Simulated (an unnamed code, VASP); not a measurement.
**Ca2Ge3N in VASP and in the unnamed code**

File INCAR:

```
SYSTEM = Ca2Ge3N
PREC     = Accurate       ! precision mode
ENCUT    = 600            ! plane-wave cutoff, eV
EDIFF    = 1E-6           ! SCF threshold, eV
ISMEAR   = 0              ! smearing method
SIGMA    = 0.1            ! smearing width, eV
LREAL    = .False.        ! projectors in reciprocal space
LASPH    = .True.         ! aspherical terms in the spheres
NELM     = 80             ! most SCF steps
ALGO     = Normal         ! electronic algorithm
ISIF     = 3              ! what is computed and relaxed
LWAVE    = .False.        ! write WAVECAR
LCHARG   = .False.        ! write CHGCAR
GGA      = PE             ! functional
IBRION   = 2              ! ionic algorithm
NSW      = 90             ! ionic steps
EDIFFG   = -0.04          ! ionic threshold
```

File KPOINTS:

```
Automatic mesh
0
Gamma
  4 4 2
  0 0 0
```

The input POSCAR:

```
Ca2Ge3N
1.0
    4.0659544500      0.0000000000      0.0000000000
    0.0000000000      4.0659544500      0.0000000000
    0.0000000000      0.0000000000      7.8565322400
Ca Ge N
2 3 1
Direct
    0.0000000000      0.0000000000      0.8510027600
    0.0000000000      0.0000000000      0.1489972400
    0.0000000000      0.0000000000      0.5000000000
    0.0000000000      0.5000000000      0.4648008300
    0.5000000000      0.0000000000      0.5351991700
    0.5000000000      0.5000000000      0.5000000000
```

Input for the unnamed code:

```yaml
crystal:
  lattice:
    - [4.06595445, 0.0, 0.0]
    - [0.0, 4.06595445, 0.0]
    - [0.0, 0.0, 7.85653224]
  atoms:
    - { symbol: Ca, position: [0.0, 0.0, 0.85100276] }
    - { symbol: Ca, position: [0.0, 0.0, 0.14899724] }
    - { symbol: Ge, position: [0.0, 0.0, 0.5] }
    - { symbol: Ge, position: [0.0, 0.5, 0.46480083] }
    - { symbol: Ge, position: [0.5, 0.0, 0.53519917] }
    - { symbol: "N", position: [0.5, 0.5, 0.5] }
basis:
  ecutwfc: 420
kpoints:
  mp_grid: { grid: [4, 4, 2] }
hamiltonian:
  xc: pbe
scf:
  occupations: { method: gaussian, width: 0.1 }
  lower_state_search: "off"
output:
  forces: true
  stress: true
  eigenvalues: true
relax:
  adjacent_minimum: "off"
  f_tol: 0.04
  max_steps: 70
  cell: { stress_tol: 0.4 }
```

Alike in both runs: task relaxation of cell and atoms; functional PBE; k mesh 4 × 4 × 2; occupations gaussian, width 0.1 eV; no spin polarisation.

|  | VASP | unnamed code |
| --- | --- | --- |
| version | VASP 6.6.1 | unnamed code |
| potentials or method | VASP PAW PBE potentials, release 64 (Ca_sv, Ge_d, N), cutoff 600 eV | scalar-relativistic, plane waves, PAW |
| valence electrons in the cell | 67 | 67 |

VASP gave:

| Quantity | Value |
| --- | --- |
| gap on the k mesh at the Fermi level, each at its own relaxed structure (eV) | none |
| relaxed volume (Å³/atom) | 29.77 |
| relaxed cell length with the largest relative difference (Å) | 10.196 |

Problem. Which values does the unnamed code return?

Solution. gap on the k mesh at the Fermi level, each at its own relaxed structure (eV): none; relaxed volume (Å³/atom): 29.75; relaxed cell length with the largest relative difference (Å): 10.223.

A gap of «none» marks a metal or a gap that the smearing closes.

The k mesh is coarse, so the values compare programs but aren't converged. Noted on VASP's run: the volume moved by over 15 %.

How long it took:

|  | VASP | unnamed code |
| --- | --- | --- |
| wall time | not given | 114 s |
| run on | 1 core | 1 thread |
| processor | Intel Xeon 6975P-C (Granite Rapids) | Intel Xeon Platinum 8259CL (Skylake/Cascade Lake) |
| launch command | `mpirun -np 1 vasp_std > vasp.out` | `dft run input.yaml --threads 1 --pin off --max-ram 2560MiB --backend cpu --events-out ev --progress --plain --runs-dir out` |

Each time is that of a single run on a shared host, so it is rough. The unnamed code's time covers its whole relaxation, of 15 steps. The unnamed code was a development build. These times show the scale of the cost.
